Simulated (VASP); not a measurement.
# Ba (Im-3m) in VASP: notebook

The runs below take Ba through single point, with RPBE+D3(BJ).

Everything below comes from runs of VASP 6.6.1. Logs are shortened: lines on timing, memory, paths and dates and some standing lists are left out, and cuts for length are marked.

## 1. The cell of the first run

It takes space group Im-3m (No. 229, cubic). Conventional cell: a = 5.079 Å, b = 5.079 Å, c = 5.079 Å, α = 90.00°, β = 90.00°, γ = 90.00°. Ba (site symmetry m-3m) has 14 Ba at 4.40 to 5.08 Å within 5.8 Å.

## 2. Single point, RPBE+D3(BJ), non-collinear spin, zero start, spin-orbit coupling (65.51 Å³/atom)

Contents of INCAR:

```
SYSTEM = Ba
ALGO     = Fast           ! electronic algorithm
EDIFF    = 1E-6           ! SCF threshold, eV
ENCUT    = 520            ! plane-wave cutoff, eV
GGA      = RP             ! functional
GGA_COMPAT= .False.      
ISIF     = 2              ! what is computed and relaxed
ISMEAR   = 0              ! smearing method
IVDW     = 12             ! dispersion correction
LASPH    = .True.         ! aspherical terms in the spheres
LCHARG   = .True.         ! write CHGCAR
LORBIT   = 11             ! projections on sites
LORBMOM  = .True.       
LREAL    = .False.        ! projectors in reciprocal space
LSORBIT  = .True.         ! spin-orbit coupling
LVHAR    = .True.       
LWAVE    = .False.        ! write WAVECAR
MAGMOM   = 0 0 0          ! initial moments
NBANDS   = 21             ! bands
NELM     = 150            ! most SCF steps
PREC     = Accurate       ! precision mode
SIGMA    = 0.1            ! smearing width, eV
```

Contents of KPOINTS:

```
k-points
0
Gamma
  6 6 6
  0 0 0
```

Contents of POSCAR:

```
Ba
1.0
   -2.5394840457      2.5394840457      2.5394840457
    2.5394840457     -2.5394840457      2.5394840457
    2.5394840457      2.5394840457     -2.5394840457
Ba
1
Direct
    0.0000000000      0.0000000000      0.0000000000
```

Potentials or basis: VASP PAW PBE potentials, release 64 (Ba_sv).

On the command line:

```
cat potpaw_PBE.64/Ba_sv/POTCAR > POTCAR
mpirun -np 1 vasp_ncl > vasp.out
```

OUTCAR:

```text
SYSTEM = Ba
   EDIFF = 1E-6
   ENCUT = 520
   GGA = RP
   ISIF = 2
   ISMEAR = 0
   IVDW = 12
   LASPH = .True.
   LORBIT = 11
   LREAL = .False.
   LSORBIT = .True.
   NELM = 150
   PREC = Accurate
 IVDW          = 12

 ion  position               nearest neighbor table
   1  0.000  0.000  0.000-

  LATTYP: Found a body centered cubic cell.
 ALAT       =     5.0789680914

  Lattice vectors:

 A1 = (  -2.5394840457,   2.5394840457,   2.5394840457)
 A2 = (   2.5394840457,  -2.5394840457,   2.5394840457)
 A3 = (   2.5394840457,   2.5394840457,  -2.5394840457)

Analysis of symmetry for initial positions (statically):
=====================================================================
 Subroutine PRICEL returns:
 Original cell was already a primitive cell.

 Routine SETGRP: Setting up the symmetry group for a
 body centered cubic supercell.

 Subroutine GETGRP returns: Found 48 space group operations
 (whereof 48 operations were pure point group operations)
 out of a pool of 48 trial point group operations.

The static configuration has the point symmetry O_h .

Analysis of symmetry for dynamics (positions and initial velocities):
=====================================================================
 Subroutine PRICEL returns:
 Original cell was already a primitive cell.

 Routine SETGRP: Setting up the symmetry group for a
 body centered cubic supercell.

 Subroutine GETGRP returns: Found 48 space group operations
 (whereof 48 operations were pure point group operations)
 out of a pool of 48 trial point group operations.

The dynamic configuration has the point symmetry O_h .

Analysis of structural, dynamic, and magnetic symmetry:
=====================================================================
 Subroutine PRICEL returns:
 Original cell was already a primitive cell.

 Routine SETGRP: Setting up the symmetry group for a
 body centered cubic supercell.

 Subroutine GETGRP returns: Found 48 space group operations
 (whereof 48 operations were pure point group operations)
 out of a pool of 48 trial point group operations.

The overall configuration has the point symmetry O_h .

 Subroutine INISYM returns: Found 48 space group operations
 (whereof 48 operations are pure point group operations),
 and found     1 'primitive' translations

----------------------------------------------------------------------------------------

                                     Primitive cell

  volume of cell :      65.5083

  direct lattice vectors                    reciprocal lattice vectors
    -2.539484046  2.539484046  2.539484046     0.000000000  0.196890388  0.196890388
     2.539484046 -2.539484046  2.539484046     0.196890388  0.000000000  0.196890388
     2.539484046  2.539484046 -2.539484046     0.196890388  0.196890388  0.000000000

  length of vectors
     4.398515392  4.398515392  4.398515392     0.278445058  0.278445058  0.278445058

  position of ions in fractional coordinates (direct lattice)
     0.000000000  0.000000000  0.000000000

  ion indices of the primitive-cell ions
   primitive index   ion index
                 1           1

----------------------------------------------------------------------------------------

 KPOINTS: k-points

Automatic generation of k-mesh.
 Grid dimensions read from file:
 generate k-points for:    6    6    6

 Generating k-lattice:

  Cartesian coordinates                     Fractional coordinates (reciprocal lattice)
     0.000000000  0.032815065  0.032815065     0.166666667  0.000000000  0.000000000
     0.032815065  0.000000000  0.032815065     0.000000000  0.166666667  0.000000000
     0.032815065  0.032815065  0.000000000     0.000000000  0.000000000  0.166666667

  Length of vectors
     0.046407510  0.046407510  0.046407510

  Shift w.r.t. Gamma in fractional coordinates (k-lattice)
     0.000000000  0.000000000  0.000000000

 Subroutine IBZKPT returns following result:
 ===========================================

 Found     16 irreducible k-points:

 Following reciprocal coordinates:
            Coordinates               Weight
  0.000000  0.000000  0.000000      1.000000
  0.166667  0.000000  0.000000     12.000000
  0.333333  0.000000  0.000000     12.000000
  0.500000  0.000000  0.000000      6.000000
  0.166667  0.166667  0.000000     24.000000
  0.333333  0.166667  0.000000     48.000000
[... 8 lines left out ...]
  0.500000  0.500000  0.333333     12.000000
  0.500000  0.500000  0.500000      1.000000
   k-points           NKPTS =     16   k-points in BZ     NKDIM =     16   number of bands    NBANDS=     21
   number of dos      NEDOS =    301   number of ions     NIONS =      1
   total plane-waves  NPLWV =  46656
   dimension x,y,z NGX =    36 NGY =   36 NGZ =   36
   dimension x,y,z NGXF=    72 NGYF=   72 NGZF=   72
   ions per type =               1
   NGX,Y,Z   is equivalent  to a cutoff of  13.61, 13.61, 13.61 a.u.
   NGXF,Y,Z  is equivalent  to a cutoff of  27.21, 27.21, 27.21 a.u.
 SYSTEM =  Ba
   PREC   = accura    normal or accurate (medium, high low for compatibility)
   ISTART =      0    job   : 0-new  1-cont  2-samecut
   ICHARG =      2    charge: 1-file 2-atom 10-const
   ISPIN  =      1    spin polarized calculation?
   LNONCOLLINEAR =      T non collinear calculations
   LSORBIT =      T    spin-orbit coupling
   LASPH  =      T    aspherical Exc in radial PAW
   ENCUT  =  520.0 eV  38.22 Ry    6.18 a.u.   8.18  8.18  8.18*2*pi/ulx,y,z
   NELM   =    150;   NELMIN=  2; NELMDL= -5     # of ELM steps
   EDIFF  = 0.1E-05   stopping-criterion for ELM
   LREAL  =      F    real-space projection
   EDIFFG = 0.1E-04   stopping-criterion for IOM
   NSW    =      0    number of steps for IOM
   IBRION =     -1    ionic relax: 0-MD 1-quasi-New 2-CG
   NFREE  =      0    steps in history (QN), initial steepest desc. (CG)
   ISIF   =      2    stress and relaxation
   ISYM   =      2    0-nonsym 1-usesym 2-fastsym
   POTIM  = 0.5000    time-step for ionic-motion
   TEBEG  =    0.0;   TEEND  =   0.0 temperature during run
   PSTRESS=    0.0 pullay stress
   NELECT =      10.0000    total number of electrons
   NUPDOWN=      -1.0000    fix difference up-down
   EMIN   =  10.00;   EMAX   =-10.00  energy-range for DOS
   EFERMI =   0.00;   METHOD = LEGACY
   ISMEAR =     0;   SIGMA  =   0.10  broadening in eV -4-tet -1-fermi 0-gaus
   EFERMI_NEDOS =   21; number of points for ismear=-14 and -15
   IALGO  =     68    algorithm
   IMIX   =      4    mixing-type and parameters
     AMIX     =   0.40;   BMIX     =  1.00
     AMIX_MAG =   1.60;   BMIX_MAG =  1.00
  volume/ion in A,a.u.               =      65.51       442.07
  Fermi-wavevector in a.u.,A,eV,Ry     =   0.874935  1.653388 10.415424  0.765512
  Thomas-Fermi vector in A             =   1.994536
   LORBIT       =     11    0 simple, 1 ext, 2 COOP (PROOUT), +10 PAW based schemes
   GGA     = RP    functional components
   LHFCALC =     F    Hartree Fock is set to
   AEXX    =    0.0000 exact exchange contribution
   IVDW    =    12    specifies the selected vdW correction
   LEPSILON=     F    determine dielectric tensor
   LRPA    =     F    only Hartree local field effects (RPA)
 RMM-DIIS sequential band-by-band and
 Gauss-broadening in eV      SIGMA  =   0.10
  energy-cutoff  :      520.00
  volume of cell :       65.51
 maximum number of plane-waves:      3660
 NGX is ok and might be reduce to    36

 number of electron      10.0000000 magnetization      -0.0000000      0.0000000      0.0000000

 number of electron      10.0000000 magnetization      -0.0000000     -0.0000000     -0.0000000

 number of electron      10.0000000 magnetization       0.0000000      0.0000000      0.0000000

 Free energy of the ion-electron system (eV)
  ---------------------------------------------------
  ext. energy  EPLUGINS =         0.00000000
  ---------------------------------------------------
  free energy    TOTEN  =        -1.87938748 eV

  energy without entropy =       -1.87240434  energy(sigma->0) =       -1.87589591

 E-fermi :   1.6544     XC(G=0):  -7.1770

 val. band max:        1.5262811895   @ k =  -0.3333   0.5000   0.1667
 cond. band min:       1.6666188548   @ k =   0.3333   0.1667   0.1667
 fundamental gap:      0.1403376653
 Fermi energy:         1.6544196485

 k-point     1 :       0.0000    0.0000    0.0000
  band No.  band energies     occupation
      1     -27.3712      1.00000
      2     -27.3712      1.00000
      3     -13.7216      1.00000
      4     -13.7216      1.00000
      5     -11.7167      1.00000
      6     -11.7167      1.00000
[... 13 lines left out ...]
     20       4.7655      0.00000
     21       8.4298      0.00000

 k-point     2 :       0.1667    0.0000    0.0000
  band No.  band energies     occupation
      1     -27.3623      1.00000
      2     -27.3623      1.00000
      3     -13.7575      1.00000
      4     -13.7575      1.00000
      5     -11.8033      1.00000
      6     -11.8033      1.00000
[... 13 lines left out ...]
     20       4.7638      0.00000
     21       8.8408      0.00000
[... 295 lines left out ...]
      5     -12.0322      1.00000
      6     -12.0322      1.00000
[... 13 lines left out ...]
     20       6.2898      0.00000
     21       7.1842      0.00000

 k-point    16 :       0.5000    0.5000    0.5000
  band No.  band energies     occupation
      1     -27.3084      1.00000
      2     -27.3084      1.00000
      3     -13.9389      1.00000
      4     -13.9389      1.00000
      5     -12.0268      1.00000
      6     -12.0268      1.00000
[... 13 lines left out ...]
     20       6.1479      0.00000
     21       6.1900      0.00000

------------------------ aborting loop because EDIFF is reached ----------------------------------------

 Edisp (eV)   -1.18652

 E8    (eV) :    -0.9071

  FORCE on cell =-STRESS in cart. coord.  units (eV):
  Direction    XX          YY          ZZ          XY          YZ          ZX
  --------------------------------------------------------------------------------------
  -------------------------------------------------------------------------------------
  Total      -2.18370    -2.18370    -2.18370     0.00000     0.00000     0.00000
  in kB     -53.40807   -53.40807   -53.40807     0.00000     0.00000     0.00000
  external pressure =      -53.41 kB  Pullay stress =        0.00 kB

 VOLUME and BASIS-vectors are now :
 -----------------------------------------------------------------------------
  energy-cutoff  :      520.00
  volume of cell :       65.51
      direct lattice vectors                 reciprocal lattice vectors
    -2.539484046  2.539484046  2.539484046     0.000000000  0.196890388  0.196890388
     2.539484046 -2.539484046  2.539484046     0.196890388  0.000000000  0.196890388
     2.539484046  2.539484046 -2.539484046     0.196890388  0.196890388  0.000000000

 POSITION                                       TOTAL-FORCE (eV/Angst)
 -----------------------------------------------------------------------------------
      0.00000      0.00000      0.00000        -0.000000      0.000000      0.000000
 -----------------------------------------------------------------------------------
    total drift:                               -0.000000      0.000000      0.000000

  FREE ENERGIE OF THE ION-ELECTRON SYSTEM (eV)
  ---------------------------------------------------
  free  energy   TOTEN  =        -3.0659072129 eV

  energy  without entropy=       -3.0589240755  energy(sigma->0) =       -3.06241564

 orbital moment (x)

 # of ion     p       d       tot
 ----------------------------------------
  1         0.000   0.000   0.000
 ----------------------------------------
            0.000   0.000   0.000

 orbital moment (y)

 # of ion     p       d       tot
 ----------------------------------------
  1         0.000   0.000   0.000
 ----------------------------------------
            0.000   0.000   0.000

 orbital moment (z)

 # of ion     p       d       tot
 ----------------------------------------
  1         0.000   0.000   0.000
 ----------------------------------------
            0.000   0.000   0.000

 Spin-Orbit-Coupling matrix elements

 Ion:    1  E_soc:     -0.3952996
 l=   1
     0.0000000    -0.0657766    -0.0657766
    -0.0657766     0.0000000    -0.0657766
    -0.0657766    -0.0657766     0.0000000
 l=   2
     0.0000000     0.0000168     0.0000000     0.0000168    -0.0001235
     0.0000168     0.0000000    -0.0000926     0.0000168    -0.0000309
     0.0000000    -0.0000926     0.0000000    -0.0000926     0.0000000
     0.0000168     0.0000168    -0.0000926     0.0000000    -0.0000309
    -0.0001235    -0.0000309     0.0000000    -0.0000309     0.0000000
 l=   3
     0.0000000     0.0000000     0.0000000     0.0000000     0.0000000     0.0000000     0.0000000
     0.0000000     0.0000000     0.0000000     0.0000000     0.0000000     0.0000000     0.0000000
     0.0000000     0.0000000     0.0000000     0.0000000     0.0000000     0.0000000     0.0000000
     0.0000000     0.0000000     0.0000000     0.0000000     0.0000000     0.0000000     0.0000000
     0.0000000     0.0000000     0.0000000     0.0000000     0.0000000     0.0000000     0.0000000
     0.0000000     0.0000000     0.0000000     0.0000000     0.0000000     0.0000000     0.0000000
     0.0000000     0.0000000     0.0000000     0.0000000     0.0000000     0.0000000     0.0000000

 total charge

# of ion       s       p       d       tot
------------------------------------------
    1        2.066   5.570   0.256   7.891

 magnetization (x)

# of ion       s       p       d       tot
------------------------------------------
    1        0.000  -0.000   0.000   0.000

 magnetization (y)

# of ion       s       p       d       tot
------------------------------------------
    1       -0.000   0.000   0.000  -0.000

 magnetization (z)

# of ion       s       p       d       tot
------------------------------------------
    1       -0.000  -0.000   0.000  -0.000
```

Run time: 32 s. Hardware: 1 thread of AMD EPYC 9R45 (Zen 5), shared host; peak memory 0.35 GiB.

Results:

* Free energy: -3.0659 eV
* Pressure: -5.3 GPa
* Net moment: 0.00 μB per cell
* Valence electrons inside the program's atomic spheres: Ba 7.89
* Dispersion energy per atom: -1.187 eV

Moments on the atoms (μB; x, y, z):
```
Ba  0.00 0.00 0.00
```

Caveat: the cell stands under tension; the dispersion term is far too large for a dense solid, which distorts pressure and volume; the PAW data sets were made with another functional, which shifts forces and pressure a little.

## 3. Single point, RPBE+D3(BJ), non-collinear spin, zero start, spin-orbit coupling (66.77 Å³/atom)

This run uses another cell than the first one, of 66.77 Å³/atom.

Contents of INCAR:

```
SYSTEM = Ba
ALGO = Fast ; EDIFF = 1E-7
ENCUT = 520 ; GGA = RP
GGA_COMPAT = .FALSE. ; ISIF = 2
ISMEAR = 0 ; IVDW = 12
LASPH = .TRUE. ; LCHARG = .FALSE.
LORBIT = 11 ; LORBMOM = .TRUE.
LREAL = .FALSE. ; LSORBIT = .TRUE.
LWAVE = .FALSE. ; MAGMOM = 0 0 0
NBANDS = 21 ; NELM = 150
PREC = Accurate ; SIGMA = 0.1
```

Contents of KPOINTS:

```
k-points
0
G
  6 6 6
  0 0 0
```

Contents of POSCAR:

```
Ba
1.0
   -2.5556595394      2.5556595394      2.5556595394
    2.5556595394     -2.5556595394      2.5556595394
    2.5556595394      2.5556595394     -2.5556595394
Ba
1
Direct
    0.0000000000      0.0000000000      0.0000000000
```

Potentials or basis: VASP PAW PBE potentials, release 64 (Ba_sv).

On the command line:

```
cat potpaw_PBE.64/Ba_sv/POTCAR > POTCAR
mpirun -np 1 vasp_ncl > vasp.out
```

It took 40 s on 1 thread of AMD EPYC 9R45 (Zen 5), shared host; peak memory 0.35 GiB.

It converged, with:

```yaml
Free_energy: -3.0243 eV
Pressure: -5.2 GPa
Net_moment: 0.00 μB per cell
Valence_electrons_inside_the_program's_atomic_spheres: Ba 7.89
Dispersion_energy_per_atom: -1.142 eV
```

Moments on the atoms (μB; x, y, z):
```
Ba  0.00 0.00 0.00
```

Caveat: the cell stands under tension; the dispersion term is far too large for a dense solid, which distorts pressure and volume; the PAW data sets were made with another functional, which shifts forces and pressure a little.
